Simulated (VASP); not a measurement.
# Zn in VASP: single point with PBE

Aim: the single point of Zn with PBE.

All numbers are computed with VASP 6.6.1; they aren't measurements. Logs are shortened: lines on timing, memory, paths and dates and some standing lists are left out, and cuts for length are marked.

## Step 1: The cell of the first run

The cell holds a sublattice, 1 atom: a = 5.624 Å, b = 5.624 Å, c = 5.624 Å, α = 60.00°, β = 60.00°, γ = 60.00°.

## Step 2: Single point, PBE

INCAR

```
ALGO     = Normal         # electronic algorithm
EDIFF    = 1E-6           # SCF threshold, eV
ENCUT    = 400            # plane-wave cutoff, eV
GGA      = PE             # functional
GGA_COMPAT= False        
ISIF     = 2              # what is computed and relaxed
ISMEAR   = 0              # smearing method
LASPH    = True           # aspherical terms in the spheres
LCHARG   = False          # write CHGCAR
LREAL    = False          # projectors in reciprocal space
LWAVE    = False          # write WAVECAR
NBANDS   = 12             # bands
NELM     = 120            # most SCF steps
PREC     = Accurate       # precision mode
SIGMA    = 0.1            # smearing width, eV
```

KPOINTS

```
k-points
0
Gamma
  6 6 6
```

POSCAR

```
Zn
1.0
    0.0000000000      3.9770000000      3.9770000000
    3.9770000000      0.0000000000      3.9770000000
    3.9770000000      3.9770000000      0.0000000000
Zn
1
Direct
    0.5000000000      0.5000000000      0.5000000000
```

Potentials or basis: VASP PAW PBE potentials, release 64 (Zn).

Started as:

```sh
$ cat potpaw_PBE.64/Zn/POTCAR > POTCAR
$ mpirun -np 1 vasp_std > vasp.out
```

OUTCAR:

```text
EDIFF = 1E-6
   ENCUT = 400
   GGA = PE
   ISIF = 2
   ISMEAR = 0
   LASPH = True
   LREAL = False
   NELM = 120
   PREC = Accurate

 ion  position               nearest neighbor table
   1  0.500  0.500  0.500-

  LATTYP: Found a face centered cubic cell.
 ALAT       =     7.9540000000

  Lattice vectors:

 A1 = (   0.0000000000,   3.9770000000,   3.9770000000)
 A2 = (   3.9770000000,   0.0000000000,   3.9770000000)
 A3 = (   3.9770000000,   3.9770000000,   0.0000000000)

Analysis of symmetry for initial positions (statically):
=====================================================================
 Subroutine PRICEL returns:
 Original cell was already a primitive cell.

 Routine SETGRP: Setting up the symmetry group for a
 face centered cubic supercell.

 Subroutine GETGRP returns: Found 48 space group operations
 (whereof 48 operations were pure point group operations)
 out of a pool of 48 trial point group operations.

The static configuration has the point symmetry O_h .

Analysis of symmetry for dynamics (positions and initial velocities):
=====================================================================
 Subroutine PRICEL returns:
 Original cell was already a primitive cell.

 Routine SETGRP: Setting up the symmetry group for a
 face centered cubic supercell.

 Subroutine GETGRP returns: Found 48 space group operations
 (whereof 48 operations were pure point group operations)
 out of a pool of 48 trial point group operations.

The dynamic configuration has the point symmetry O_h .

 Subroutine INISYM returns: Found 48 space group operations
 (whereof 48 operations are pure point group operations),
 and found     1 'primitive' translations

----------------------------------------------------------------------------------------

                                     Primitive cell

  volume of cell :     125.8047

  direct lattice vectors                    reciprocal lattice vectors
     0.000000000  3.977000000  3.977000000    -0.125722907  0.125722907  0.125722907
     3.977000000  0.000000000  3.977000000     0.125722907 -0.125722907  0.125722907
     3.977000000  3.977000000  0.000000000     0.125722907  0.125722907 -0.125722907

  length of vectors
     5.624327338  5.624327338  5.624327338     0.217758462  0.217758462  0.217758462

  position of ions in fractional coordinates (direct lattice)
     0.500000000  0.500000000  0.500000000

  ion indices of the primitive-cell ions
[... 72 lines left out ...]
   ISYM   =      2    0-nonsym 1-usesym 2-fastsym
   POTIM  = 0.5000    time-step for ionic-motion
   TEBEG  =    0.0;   TEEND  =   0.0 temperature during run
   PSTRESS=    0.0 pullay stress
   NELECT =      12.0000    total number of electrons
   NUPDOWN=      -1.0000    fix difference up-down
   EMIN   =  10.00;   EMAX   =-10.00  energy-range for DOS
   EFERMI =   0.00;   METHOD = LEGACY
   ISMEAR =     0;   SIGMA  =   0.10  broadening in eV -4-tet -1-fermi 0-gaus
   EFERMI_NEDOS =   21; number of points for ismear=-14 and -15
   IALGO  =     38    algorithm
   IMIX   =      4    mixing-type and parameters
     AMIX     =   0.40;   BMIX     =  1.00
     AMIX_MAG =   1.60;   BMIX_MAG =  1.00
  volume/ion in A,a.u.               =     125.80       848.97
  Fermi-wavevector in a.u.,A,eV,Ry     =   0.748002  1.413520  7.612563  0.559508
  Thomas-Fermi vector in A             =   1.844189
   LORBIT       =      0    0 simple, 1 ext, 2 COOP (PROOUT), +10 PAW based schemes
   GGA     = PE    functional components
   LHFCALC =     F    Hartree Fock is set to
   AEXX    =    0.0000 exact exchange contribution
   IVDW    =     0    specifies the selected vdW correction
   LEPSILON=     F    determine dielectric tensor
   LRPA    =     F    only Hartree local field effects (RPA)
 non-spin polarized calculation
 Gauss-broadening in eV      SIGMA  =   0.10
  energy-cutoff  :      400.00
  volume of cell :      125.80
 maximum number of plane-waves:      2301
 NGX is ok and might be reduce to    40
   NGX = 19   NGY = 19   NGZ = 19

 number of electron      11.9999994 magnetization

 Free energy of the ion-electron system (eV)
  ---------------------------------------------------
  ext. energy  EPLUGINS =         0.00000000
  ---------------------------------------------------
  free energy    TOTEN  =        -0.03341484 eV

  energy without entropy =       -0.03341484  energy(sigma->0) =       -0.03341484

 E-fermi :  -4.4970     XC(G=0):  -3.7135

 val. band max:       -4.9394229657   @ k =  -0.3333   0.5000   0.1667
 cond. band min:      -1.2822436850   @ k =   0.5000   0.0000   0.0000
 fundamental gap:      3.6571792807
 Fermi energy:        -4.4970155196

 k-point     1 :       0.0000    0.0000    0.0000
  band No.  band energies     occupation
      1      -9.2482      2.00000
      2      -9.2482      2.00000
      3      -9.2482      2.00000
      4      -9.2465      2.00000
      5      -9.2465      2.00000
      6      -5.5140      2.00000
      7       1.1306      0.00000
      8       1.1306      0.00000
      9       1.1306      0.00000
     10       1.6689      0.00000
     11       4.7321      0.00000
     12       4.7321      0.00000
[... 211 lines left out ...]
 k-point    16 :      -0.3333    0.5000    0.1667
  band No.  band energies     occupation
      1      -9.2486      2.00000
      2      -9.2479      2.00000
      3      -9.2458      2.00000
      4      -9.2455      2.00000
      5      -9.2443      2.00000
      6      -4.9394      2.00000
      7      -0.8122      0.00000
      8      -0.2194      0.00000
      9      -0.0035      0.00000
     10       2.8559      0.00000
     11       3.7008      0.00000
     12       5.2657      0.00000

------------------------ aborting loop because EDIFF is reached ----------------------------------------

  FORCE on cell =-STRESS in cart. coord.  units (eV):
  Direction    XX          YY          ZZ          XY          YZ          ZX
  --------------------------------------------------------------------------------------
  -------------------------------------------------------------------------------------
  Total       -0.1133459     -0.1133459     -0.1133459      0.0000000     -0.0000000      0.0000000
  in kB       -1.4435091     -1.4435091     -1.4435091      0.0000000     -0.0000000      0.0000000
  external PRESSURE =      -1.4435091 kB  Pullay stress =       0.0000000 kB

 VOLUME and BASIS-vectors are now :
 -----------------------------------------------------------------------------
  energy-cutoff  :      400.00
  volume of cell :      125.80
      direct lattice vectors                 reciprocal lattice vectors
     0.000000000  3.977000000  3.977000000    -0.125722907  0.125722907  0.125722907
     3.977000000  0.000000000  3.977000000     0.125722907 -0.125722907  0.125722907
     3.977000000  3.977000000  0.000000000     0.125722907  0.125722907 -0.125722907

 POSITION                                       TOTAL-FORCE (eV/Angst)
 -----------------------------------------------------------------------------------
      3.97700      3.97700      3.97700         0.000000      0.000000     -0.000000
 -----------------------------------------------------------------------------------
    total drift:                               -0.000000     -0.000000      0.000000

  FREE ENERGIE OF THE ION-ELECTRON SYSTEM (eV)
  ---------------------------------------------------
  free  energy   TOTEN  =        -0.0334148425 eV

  energy  without entropy=       -0.0334148425  energy(sigma->0) =       -0.03341484
```

It took 13 s on 1 thread of Intel Xeon 6975P-C, shared host; peak memory 0.22 GiB.

Results:

- Free energy: -0.0334 eV
- Pressure: -0.1 GPa
- Band gap on the k mesh: 3.66 eV, indirect (least direct gap 3.80 eV)

Levels at points of the mesh, in eV from the valence-band top:
```csv
k point,band 4,band 5,band 6,band 7,band 8,band 9
"(0.00, 0.00, 0.00)",-4.31,-4.31,-0.57,6.07,6.07,6.07
"(0.50, 0.00, 0.00)",-4.31,-4.31,-0.14,3.66,5.80,5.80
"(0.50, 0.50, 0.00)",-4.30,-4.30,-0.01,3.91,5.20,5.20
```
